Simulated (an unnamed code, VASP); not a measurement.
One calculation of GaN, two programs

```
CELL_PARAMETERS angstrom
2.96720 0.00000 0.00000
-1.48360 2.56967 0.00000
0.00000 0.00000 5.03293
ATOMIC_POSITIONS crystal
Ga 0.00000 0.00000 0.00000
Ga 0.00000 0.00000 0.50000
N 0.33333 0.66667 0.25000
N 0.66667 0.33333 0.75000
```

Alike in both runs: task single point; functional r2SCAN; k mesh 12 × 12 × 6; no spin polarisation.

|  | VASP | unnamed code |
| --- | --- | --- |
| version | VASP 6.6.1 | unnamed code |
| potentials or method | VASP PAW PBE potentials, release 64 (Ga_d, N) | plane waves, PAW |
| plane-wave cutoff (eV) | 520 | 500 |
| occupations | gaussian, width 0.01 eV | fixed |
| valence electrons in the cell | 36 | 36 |

VASP gave:

| Property | Result |
| --- | --- |
| gap on the k mesh at the Fermi level (eV) | 1.88 |
| pressure (GPa) | 1.1 |

**Question.** Which values does the unnamed code return?

**Answer.** gap on the k mesh at the Fermi level (eV): 1.91; pressure (GPa): 0.0.

VASP's potentials were made for PBE, not for r2SCAN.
